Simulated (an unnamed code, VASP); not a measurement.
In3H2 in VASP and in the unnamed code

```
CELL_PARAMETERS angstrom
3.59315 0.00000 0.00000
-1.79658 3.11176 0.00000
0.00000 0.00000 8.50605
ATOMIC_POSITIONS crystal
In 0.00000 0.00000 0.00000
In 0.33333 0.66667 0.65651
In 0.66667 0.33333 0.34349
H 0.33333 0.66667 0.24820
H 0.66667 0.33333 0.75180
```

Alike in both runs: functional PBE; k mesh 6 × 6 × 4; occupations gaussian, width 0.1 eV; no spin polarisation.

The unnamed code relaxed the structure, and its values are those at the end. VASP's run is a single point on that final structure, the one shown.

|  | VASP | unnamed code |
| --- | --- | --- |
| version | VASP 6.6.1 | unnamed code |
| potentials or method | VASP PAW PBE potentials, release 64 (In_d, H) | scalar-relativistic, plane waves, PAW |
| plane-wave cutoff (eV) | 520 | 420 |
| valence electrons in the cell | 41 | 41 |

|  | VASP | unnamed code | unnamed code less VASP |
| --- | --- | --- | --- |
| gap on the k mesh at the Fermi level (eV) | none | none | - |
| pressure (GPa) | -0.1 | -0.1 | +0.05 |

A gap of «none» marks a metal or a gap that the smearing closes.

Run times:

- unnamed code: 85 s of wall time on 1 thread of an Intel Xeon Platinum 8259CL (Skylake/Cascade Lake), started by `dft run input.yaml --threads 1 --pin off --max-ram 2560MiB --backend cpu --events-out ev --progress --plain --runs-dir out`.

Each run was timed once on a shared host, so it is rough. The unnamed code's time covers its whole relaxation, of 18 steps. The unnamed code was a development build. These times show the scale of the cost.
